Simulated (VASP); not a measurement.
# PbS2 in VASP: single point with HSE06

Aim: the single point of PbS2 with HSE06.

All numbers are computed with VASP 6.6.1; they aren't measurements. Logs are shortened: lines on timing, memory, paths and dates and some standing lists are left out, and cuts for length are marked.

### Step 1. The cell of the first run

The cell holds a slab with vacuum, 3 atoms: a = 3.703 Å, b = 3.703 Å, c = 30.401 Å, α = 90.00°, β = 90.00°, γ = 120.00°.

### Step 2. Single point, HSE06

POSCAR reads:

```
PbS2
1.0
    3.7027624160      0.0000000000      0.0000000000
   -1.8513812080      3.2066863165      0.0000000000
    0.0000000000      0.0000000000     30.4008299968
Pb S
1 2
Direct
    0.3333333333      0.6666666667      0.2960445488
    0.6666666667      0.3333333333      0.3501103934
    0.6666666667      0.3333333333      0.2419787042
```

INCAR.step1 reads:

```
ALGO = Normal ; DIPOL = 0.5 0.5 0.296
EDIFF = 1E-5 ; ENCUT = 520
GGA = PE ; IDIPOL = 3
ISIF = 2 ; ISMEAR = -1
LASPH = T ; LDIPOL = T
LREAL = F ; LWAVE = T
NBANDS = 20 ; NELM = 60
PREC = Accurate ; SIGMA = 0.02
```

INCAR.step2 reads:

```
ALGO = Normal ; DIPOL = 0.5 0.5 0.296
EDIFF = 1E-6 ; ENCUT = 520
GGA = PE ; HFSCREEN = 0.2079
IDIPOL = 3 ; ISIF = 2
ISMEAR = -1 ; ISTART = 1
LASPH = T ; LCHARG = T
LDIPOL = T ; LELF = T
LHFCALC = T ; LREAL = F
LVACPOTAV = T ; LVHAR = T
LWAVE = F ; NBANDS = 20
NELM = 60 ; PREC = Accurate
PRECFOCK = Normal ; SIGMA = 0.02
```

KPOINTS reads:

```
k-points
0
Gamma
  6 6 1
```

Potentials or basis: VASP PAW PBE potentials, release 64 (Pb_d, S).

The run is started by

```
> cat potpaw_PBE.64/Pb_d/POTCAR potpaw_PBE.64/S/POTCAR > POTCAR
> cp INCAR.step1 INCAR
> mpirun -np 1 vasp_std > vasp.out
> cp INCAR.step2 INCAR
> mpirun -np 1 vasp_std > vasp.out
```

OUTCAR:

```text
EDIFF = 1E-6
   ENCUT = 520
   GGA = PE
   HFSCREEN = 0.2079
   ISIF = 2
   ISMEAR = -1
   ISTART = 1
   LASPH = T
   LHFCALC = T
   LREAL = F
   NELM = 60
   PREC = Accurate
   PRECFOCK = Normal

 ion  position               nearest neighbor table
   1  0.333  0.667  0.296-   3 2.70   2 2.70   3 2.70   2 2.70   3 2.70   2 2.70
   2  0.667  0.333  0.350-   1 2.70   1 2.70   1 2.70
   3  0.667  0.333  0.242-   1 2.70   1 2.70   1 2.70

  LATTYP: Found a hexagonal cell.
 ALAT       =     3.7027624160
 C/A-ratio  =     8.2103107306

  Lattice vectors:

 A1 = (   3.7027624160,   0.0000000000,   0.0000000000)
 A2 = (  -1.8513812080,   3.2066863165,   0.0000000000)
 A3 = (   0.0000000000,   0.0000000000,  30.4008299968)

Analysis of symmetry for initial positions (statically):
=====================================================================
 Subroutine PRICEL returns:
 Original cell was already a primitive cell.

 Routine SETGRP: Setting up the symmetry group for a
 hexagonal supercell.

 Subroutine GETGRP returns: Found 12 space group operations
 (whereof  6 operations were pure point group operations)
 out of a pool of 24 trial point group operations.

The static configuration has the point symmetry C_3v.
 The point group associated with its full space group is D_3h.

Analysis of symmetry for dynamics (positions and initial velocities):
=====================================================================
 Subroutine PRICEL returns:
 Original cell was already a primitive cell.

 Routine SETGRP: Setting up the symmetry group for a
 hexagonal supercell.

 Subroutine GETGRP returns: Found 12 space group operations
 (whereof  6 operations were pure point group operations)
 out of a pool of 24 trial point group operations.

The dynamic configuration has the point symmetry C_3v.
 The point group associated with its full space group is D_3h.

 Subroutine INISYM returns: Found 12 space group operations
 (whereof  6 operations are pure point group operations),
 and found     1 'primitive' translations

----------------------------------------------------------------------------------------

                                     Primitive cell

  volume of cell :     360.9672

  direct lattice vectors                    reciprocal lattice vectors
     3.702762416  0.000000000  0.000000000     0.270068637  0.155924200  0.000000000
    -1.851381208  3.206686316  0.000000000     0.000000000  0.311848401  0.000000000
     0.000000000  0.000000000 30.400829997     0.000000000  0.000000000  0.032893839

  length of vectors
     3.702762416  3.702762416 30.400829997     0.311848401  0.311848401  0.032893839

  position of ions in fractional coordinates (direct lattice)
     0.333333333  0.666666667  0.296044549
     0.666666667  0.333333333  0.350110393
     0.666666667  0.333333333  0.241978704

  ion indices of the primitive-cell ions
   primitive index   ion index
                 1           1
                 2           2
                 3           3

----------------------------------------------------------------------------------------

 KPOINTS: k-points

Automatic generation of k-mesh.
 Grid dimensions read from file:
 generate k-points for:    6    6    1

 Generating k-lattice:

  Cartesian coordinates                     Fractional coordinates (reciprocal lattice)
     0.045011440  0.025987367  0.000000000     0.166666667  0.000000000  0.000000000
     0.000000000  0.051974733  0.000000000     0.000000000  0.166666667  0.000000000
     0.000000000  0.000000000  0.032893839     0.000000000  0.000000000  1.000000000

  Length of vectors
     0.051974733  0.051974733  0.032893839

  Shift w.r.t. Gamma in fractional coordinates (k-lattice)
     0.000000000  0.000000000  0.000000000

 Subroutine IBZKPT returns following result:
 ===========================================

 Found      7 irreducible k-points:

 Following reciprocal coordinates:
            Coordinates               Weight
  0.000000  0.000000  0.000000      1.000000
  0.166667  0.000000  0.000000      6.000000
  0.333333  0.000000  0.000000      6.000000
  0.500000  0.000000  0.000000      3.000000
  0.166667  0.166667  0.000000      6.000000
  0.333333  0.166667  0.000000     12.000000
  0.333333  0.333333  0.000000      2.000000
   k-points           NKPTS =      7   k-points in BZ     NKDIM =     36   number of bands    NBANDS=     20
   number of dos      NEDOS =    301   number of ions     NIONS =      3
   total plane-waves  NPLWV = 188160
   dimension x,y,z NGX =    28 NGY =   28 NGZ =  240
   dimension x,y,z NGXF=    56 NGYF=   56 NGZF=  480
   ions per type =               1   2
   NGX,Y,Z   is equivalent  to a cutoff of  12.57, 12.57, 13.12 a.u.
   NGXF,Y,Z  is equivalent  to a cutoff of  25.14, 25.14, 26.25 a.u.
 SYSTEM =  unknown system
   PREC   = accura    normal or accurate (medium, high low for compatibility)
   ISTART =      1    job   : 0-new  1-cont  2-samecut
   ICHARG =      0    charge: 1-file 2-atom 10-const
   ISPIN  =      1    spin polarized calculation?
   LNONCOLLINEAR =      F non collinear calculations
   LSORBIT =      F    spin-orbit coupling
   LASPH  =      T    aspherical Exc in radial PAW
   ENCUT  =  520.0 eV  38.22 Ry    6.18 a.u.   6.88  6.88 56.53*2*pi/ulx,y,z
   NELM   =     60;   NELMIN=  2; NELMDL=  0     # of ELM steps
   EDIFF  = 0.1E-05   stopping-criterion for ELM
   LREAL  =      F    real-space projection
   EDIFFG = 0.1E-04   stopping-criterion for IOM
   NSW    =      0    number of steps for IOM
   IBRION =     -1    ionic relax: 0-MD 1-quasi-New 2-CG
   NFREE  =      0    steps in history (QN), initial steepest desc. (CG)
   ISIF   =      2    stress and relaxation
   ISYM   =      3    0-nonsym 1-usesym 2-fastsym
   POTIM  = 0.5000    time-step for ionic-motion
   TEBEG  =    0.0;   TEEND  =   0.0 temperature during run
   PSTRESS=    0.0 pullay stress
   NELECT =      26.0000    total number of electrons
   NUPDOWN=      -1.0000    fix difference up-down
   EMIN   =  10.00;   EMAX   =-10.00  energy-range for DOS
   EFERMI =   0.00;   METHOD = LEGACY
   ISMEAR =    -1;   SIGMA  =   0.02  broadening in eV -4-tet -1-fermi 0-gaus
   EFERMI_NEDOS =   21; number of points for ismear=-14 and -15
   IALGO  =     38    algorithm
   IMIX   =      1    mixing-type and parameters
     AMIX     =   0.40;   BMIX     =  1.00
     AMIX_MAG =   1.60;   BMIX_MAG =  1.00
  volume/ion in A,a.u.               =     120.32       811.98
  Fermi-wavevector in a.u.,A,eV,Ry     =   0.681151  1.287189  6.312649  0.463967
  Thomas-Fermi vector in A             =   1.759850
   LORBIT       =      0    0 simple, 1 ext, 2 COOP (PROOUT), +10 PAW based schemes
   GGA     = PE    functional components
   LHFCALC =     T    Hartree Fock is set to
   PRECFOCK=normal    Normal, Fast or Accurate (Low or Medium for compatibility)
   ENCUT4O =  -1.0   cutoff for four orbital integrals eV
   NKREDX  =     1    reduce k-point grid by
   NKREDY  =     1    reduce k-point grid by
   NKREDZ  =     1    reduce k-point grid by
   AEXX    =    0.2500 exact exchange contribution
   HFSCREEN=    0.2079 screening length (either q_TF or 0.3 A-1)
   HFSCREENC=   0.2079 screening length for correlation (either q_TF or 0.3 A-1)
   ENCUTFOCK=  -1.0 apply spherical cutoff to Coloumb kernel
   IVDW    =     0    specifies the selected vdW correction
   LEPSILON=     F    determine dielectric tensor
   LRPA    =     F    only Hartree local field effects (RPA)
 non-spin polarized calculation
  energy-cutoff  :      520.00
  volume of cell :      360.97
 maximum number of plane-waves:      9750
 NGX is ok and might be reduce to    28
  NGX = 24; NGY = 24; NGZ =180

 number of electron      25.9999997 magnetization

 dipolmoment           0.000000      0.000000     -0.000014 electrons x Angstroem

 Free energy of the ion-electron system (eV)
  ---------------------------------------------------
  ext. energy  EPLUGINS =         0.00000000
  ---------------------------------------------------
  free energy    TOTEN  =       -13.57760116 eV

  energy without entropy =      -13.57760116  energy(sigma->0) =      -13.57760116

 E-fermi :  -4.4603     XC(G=0):  -1.8665

 val. band max:       -4.8591204886   @ k =   0.0000   0.0000   0.0000
 cond. band min:      -4.0561319837   @ k =   0.5000   0.0000   0.0000
 fundamental gap:      0.8029885049
 Fermi energy:        -4.4602595430

 k-point     1 :       0.0000    0.0000    0.0000
  band No.  band energies     occupation
      1     -23.0920      2.00000
      2     -23.0920      2.00000
      3     -22.9819      2.00000
      4     -22.9456      2.00000
      5     -22.9456      2.00000
      6     -19.8772      2.00000
      7     -18.0132      2.00000
      8     -11.7595      2.00000
      9      -6.3376      2.00000
     10      -5.5314      2.00000
     11      -5.5314      2.00000
     12      -4.8591      2.00000
     13      -4.8591      2.00000
     14      -3.8347      0.00000
     15       0.5422      0.00000
     16       1.4710      0.00000
     17       1.4710      0.00000
     18       1.8907      0.00000
     19       2.1206      0.00000
     20       2.3264      0.00000

 k-point     2 :       0.1667    0.0000    0.0000
  band No.  band energies     occupation
      1     -23.1229      2.00000
      2     -23.0479      2.00000
      3     -23.0107      2.00000
      4     -22.9546      2.00000
      5     -22.9498      2.00000
      6     -19.5279      2.00000
      7     -17.7439      2.00000
      8     -11.8703      2.00000
      9      -7.1336      2.00000
     10      -6.4581      2.00000
     11      -5.9898      2.00000
     12      -5.7019      2.00000
     13      -4.9855      2.00000
     14      -3.0040      0.00000
     15       0.3114      0.00000
     16       1.5823      0.00000
     17       1.9068      0.00000
     18       2.2487      0.00000
     19       2.4711      0.00000
     20       2.7243      0.00000

 k-point     3 :       0.3333    0.0000    0.0000
  band No.  band energies     occupation
      1     -23.1843      2.00000
      2     -23.1299      2.00000
      3     -22.9726      2.00000
      4     -22.9578      2.00000
      5     -22.8883      2.00000
      6     -18.6238      2.00000
      7     -17.1563      2.00000
      8     -12.6329      2.00000
      9      -8.4450      2.00000
     10      -7.9620      2.00000
     11      -6.7463      2.00000
     12      -5.4269      2.00000
     13      -5.2180      2.00000
     14      -3.5234      0.00000
     15      -0.4766      0.00000
     16       1.5726      0.00000
     17       2.1403      0.00000
     18       3.1654      0.00000
     19       3.3827      0.00000
     20       3.9183      0.00000

 k-point     4 :       0.5000    0.0000    0.0000
  band No.  band energies     occupation
      1     -23.2144      2.00000
      2     -23.1849      2.00000
      3     -22.9815      2.00000
      4     -22.9118      2.00000
      5     -22.8591      2.00000
      6     -17.9646      2.00000
      7     -16.8256      2.00000
      8     -13.4350      2.00000
      9      -8.7083      2.00000
     10      -8.6247      2.00000
     11      -7.0726      2.00000
     12      -5.3256      2.00000
     13      -5.1360      2.00000
     14      -4.0561      0.00000
     15      -0.8164      0.00000
     16       1.0875      0.00000
     17       2.0486      0.00000
     18       3.9175      0.00000
     19       4.4493      0.00000
     20       5.1565      0.00000

 k-point     5 :       0.1667    0.1667    0.0000
  band No.  band energies     occupation
      1     -23.1461      2.00000
      2     -23.0938      2.00000
      3     -23.0094      2.00000
      4     -22.9758      2.00000
      5     -22.8982      2.00000
      6     -18.8907      2.00000
      7     -17.3123      2.00000
      8     -12.2988      2.00000
      9      -8.0106      2.00000
     10      -7.4327      2.00000
     11      -7.1878      2.00000
     12      -5.6400      2.00000
     13      -5.3487      2.00000
     14      -2.8682      0.00000
     15       0.2005      0.00000
     16       1.2970      0.00000
     17       2.3856      0.00000
     18       3.0638      0.00000
     19       3.1499      0.00000
     20       3.5414      0.00000

 k-point     6 :       0.3333    0.1667    0.0000
  band No.  band energies     occupation
      1     -23.1677      2.00000
      2     -23.1654      2.00000
      3     -23.0018      2.00000
      4     -22.9580      2.00000
      5     -22.8624      2.00000
      6     -18.0039      2.00000
      7     -16.8329      2.00000
      8     -13.1901      2.00000
      9      -8.6502      2.00000
     10      -8.3933      2.00000
     11      -7.8792      2.00000
     12      -5.9946      2.00000
     13      -5.1410      2.00000
     14      -3.3517      0.00000
     15      -0.4564      0.00000
     16       1.9713      0.00000
     17       2.2186      0.00000
     18       4.1419      0.00000
     19       4.2404      0.00000
     20       5.0794      0.00000

 k-point     7 :       0.3333    0.3333    0.0000
  band No.  band energies     occupation
      1     -23.1675      2.00000
      2     -23.1221      2.00000
      3     -23.0316      2.00000
      4     -22.9849      2.00000
      5     -22.8618      2.00000
      6     -17.6364      2.00000
      7     -16.6653      2.00000
      8     -13.3976      2.00000
      9      -9.2996      2.00000
     10      -8.3441      2.00000
     11      -8.0489      2.00000
     12      -6.7493      2.00000
     13      -5.0132      2.00000
     14      -3.1874      0.00000
     15      -0.8561      0.00000
     16       3.0903      0.00000
     17       3.1815      0.00000
     18       4.7558      0.00000
     19       5.1663      0.00000
     20       5.2480      0.00000

------------------------ aborting loop because EDIFF is reached ----------------------------------------

  FORCE on cell =-STRESS in cart. coord.  units (eV):
  Direction    XX          YY          ZZ          XY          YZ          ZX
  --------------------------------------------------------------------------------------
  -------------------------------------------------------------------------------------
  Total       -0.0501782     -0.0501782     -0.0795715      0.0000000      0.0000000      0.0000000
  in kB       -0.2227193     -0.2227193     -0.3531836      0.0000000      0.0000000      0.0000000
  external PRESSURE =      -0.2662074 kB  Pullay stress =       0.0000000 kB

 VOLUME and BASIS-vectors are now :
 -----------------------------------------------------------------------------
  energy-cutoff  :      520.00
  volume of cell :      360.97
      direct lattice vectors                 reciprocal lattice vectors
     3.702762416  0.000000000  0.000000000     0.270068637  0.155924200  0.000000000
    -1.851381208  3.206686316  0.000000000     0.000000000  0.311848401  0.000000000
     0.000000000  0.000000000 30.400829997     0.000000000  0.000000000  0.032893839

 POSITION                                       TOTAL-FORCE (eV/Angst)
 -----------------------------------------------------------------------------------
     -0.00000      2.13779      9.00000         0.000000     -0.000000      0.000000
      1.85138      1.06890     10.64365        -0.000000      0.000000     -0.011403
      1.85138      1.06890      7.35635        -0.000000      0.000000      0.011403
 -----------------------------------------------------------------------------------
    total drift:                               -0.000000     -0.000000     -0.000036

  FREE ENERGIE OF THE ION-ELECTRON SYSTEM (eV)
  ---------------------------------------------------
  free  energy   TOTEN  =       -13.5776011644 eV

  energy  without entropy=      -13.5776011642  energy(sigma->0) =      -13.57760116

 vacuum level on the upper side and lower side of the slab         2.199         2.199
```

Wall time 1.7 h (1 thread of Oxide Virtual Turin-like, shared host); peak memory 0.63 GiB.

Results:

```yaml
Free_energy: -13.5776 eV
Largest_force: 0.011 eV/Å
Band_gap_on_the_k_mesh: 0.80 eV (least direct gap 1.02 eV)
```

Forces on the atoms (eV/Å):
```
Pb   0.000  0.000  0.000
S    0.000  0.000 -0.011
S    0.000  0.000  0.011
```

Levels at points of the mesh, in eV from the valence-band top:
```csv
k point,band 10,band 11,band 12,band 13,band 14,band 15,band 16,band 17
"(0.00, 0.00, 0.00)",-0.67,-0.67,0.00,0.00,1.02,5.40,6.33,6.33
"(0.50, 0.00, 0.00)",-3.77,-2.21,-0.47,-0.28,0.80,4.04,5.95,6.91
```

Caveat: the PAW data sets were made with another functional, which shifts forces and pressure a little; spin-orbit coupling is left out, which moves the levels of the heavy elements.
